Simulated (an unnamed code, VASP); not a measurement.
# One calculation of SiNi, two programs

File INCAR:

```
SYSTEM = SiNi
ALGO = Fast
DIPOL = 0.5 0.5 0.500
EDIFF = 1E-6
ENCUT = 520
GGA = PE
IDIPOL = 3
ISIF = 2
ISMEAR = 0
LASPH = .True.
LCHARG = .True.
LDIPOL = .True.
LELF = .True.
LREAL = Auto
LVACPOTAV = .True.
LVHAR = .True.
LWAVE = .False.
NBANDS = 102
NELM = 80
PREC = Accurate
SIGMA = 0.1
```

KPOINTS

```
k-points
0
Gamma
  10 5 1
  0 0 0
```

Contents of POSCAR:

```
SiNi
1.0
    3.3757621829      0.0000000000      0.0000000000
    0.0000000000      7.6245701446      0.0000000000
    0.0000000000      0.0000000000     25.6756543382
Si Ni
12 12
Direct
    0.7500000000      0.8558614007      0.2921055059
    0.7500000000      0.2645189474      0.3169901768
    0.2500000000      0.6494975106      0.3871523978
    0.2500000000      0.0581550573      0.4120370687
    0.7500000000      0.3128696297      0.4400342186
    0.7500000000      0.7215271764      0.4649188895
    0.2500000000      0.1065057396      0.5350811105
    0.2500000000      0.5151632862      0.5599657814
    0.7500000000      0.7698778587      0.5879629313
    0.7500000000      0.1785354054      0.6128476022
    0.2500000000      0.5635139686      0.6830098232
    0.2500000000      0.9721715152      0.7078944941
    0.2500000000      0.0555258592      0.3229714861
    0.7500000000      0.5631094652      0.3254262189
    0.2500000000      0.3509069927      0.3787163557
    0.7500000000      0.8584905988      0.3811710885
    0.2500000000      0.5125340882      0.4709001988
    0.7500000000      0.0201176942      0.4733549316
    0.2500000000      0.8079152217      0.5266450684
    0.7500000000      0.3154988278      0.5290998012
    0.2500000000      0.9695423171      0.6188289115
    0.7500000000      0.4771259232      0.6212836443
    0.2500000000      0.2649234507      0.6745737811
    0.7500000000      0.7725070568      0.6770285139
```

Input for the unnamed code:

```yaml
crystal:
  lattice:
    - [3.3757621829, 0.0, 0.0]
    - [0.0, 7.6245701446, 0.0]
    - [0.0, 0.0, 25.6756543382]
  atoms:
    - { symbol: Si, position: [0.75, 0.8558614007, 0.2921055059] }
    - { symbol: Si, position: [0.75, 0.2645189474, 0.3169901768] }
    - { symbol: Ni, position: [0.25, 0.0555258592, 0.3229714861] }
    - { symbol: Ni, position: [0.75, 0.5631094652, 0.3254262189] }
    - { symbol: Ni, position: [0.25, 0.3509069927, 0.3787163557] }
    - { symbol: Ni, position: [0.75, 0.8584905988, 0.3811710885] }
    - { symbol: Si, position: [0.25, 0.6494975106, 0.3871523978] }
    - { symbol: Si, position: [0.25, 0.0581550573, 0.4120370687] }
    - { symbol: Si, position: [0.75, 0.3128696297, 0.4400342186] }
    - { symbol: Si, position: [0.75, 0.7215271764, 0.4649188895] }
    - { symbol: Ni, position: [0.25, 0.5125340882, 0.4709001988] }
    - { symbol: Ni, position: [0.75, 0.0201176942, 0.4733549316] }
    - { symbol: Ni, position: [0.25, 0.8079152217, 0.5266450684] }
    - { symbol: Ni, position: [0.75, 0.3154988278, 0.5290998012] }
    - { symbol: Si, position: [0.25, 0.1065057396, 0.5350811105] }
    - { symbol: Si, position: [0.25, 0.5151632862, 0.5599657814] }
    - { symbol: Si, position: [0.75, 0.7698778587, 0.5879629313] }
    - { symbol: Si, position: [0.75, 0.1785354054, 0.6128476022] }
    - { symbol: Ni, position: [0.25, 0.9695423171, 0.6188289115] }
    - { symbol: Ni, position: [0.75, 0.4771259232, 0.6212836443] }
    - { symbol: Ni, position: [0.25, 0.2649234507, 0.6745737811] }
    - { symbol: Ni, position: [0.75, 0.7725070568, 0.6770285139] }
    - { symbol: Si, position: [0.25, 0.5635139686, 0.6830098232] }
    - { symbol: Si, position: [0.25, 0.9721715152, 0.7078944941] }
basis:
  ecutwfc: 420
kpoints:
  mp_grid: { grid: [10, 5, 1] }
hamiltonian:
  xc: pbe
scf:
  occupations: { method: gaussian, width: 0.1 }
output:
  forces: true
  stress: true
  eigenvalues: true
  write_density: true
  write_potential: true
  elf: true
  volumetric_format: npy
efield:
  axis: 3
  dipole_correction: true
  ramp_width: 0.04
```

Alike in both runs: task single point; functional PBE; k mesh 10 × 5 × 1; occupations gaussian, width 0.1 eV; no spin polarisation.

|  | VASP | unnamed code |
| --- | --- | --- |
| version | VASP 6.6.1 | unnamed code |
| potentials or method | VASP PAW PBE potentials, release 64 (Si, Ni) | scalar-relativistic, plane waves, PAW |
| plane-wave cutoff (eV) | 520 | 420 |
| valence electrons in the cell | 168 | 264 |

VASP gave:

- gap on the k mesh at the Fermi level (eV): none
- rms of the force components (eV/Å): 0.198
- work function, face that differs most (eV): 5.00

Task: What did the unnamed code give for the same quantities?

Result: gap on the k mesh at the Fermi level (eV): none; rms of the force components (eV/Å): 0.203; work function, face that differs most (eV): 5.01.

A gap of «none» marks a metal or a gap that the smearing closes. VASP's potentials hold 168 valence electrons a cell and the unnamed code's 264, so a difference there can come from the potentials and not from the codes. The unnamed code's warnings: xc potential rough in thin density.

Cost of the runs:

- unnamed code: 116 s of wall time on 4 threads of an Arm Neoverse V2, started by `dft run input.yaml --threads 4 --pin off --max-ram 8192MiB --backend cpu --events-out ev --progress --plain --runs-dir out`.

Each time is that of a single run on a shared host, so it is rough. A time includes anything else that the run computed. The unnamed code was a development build.
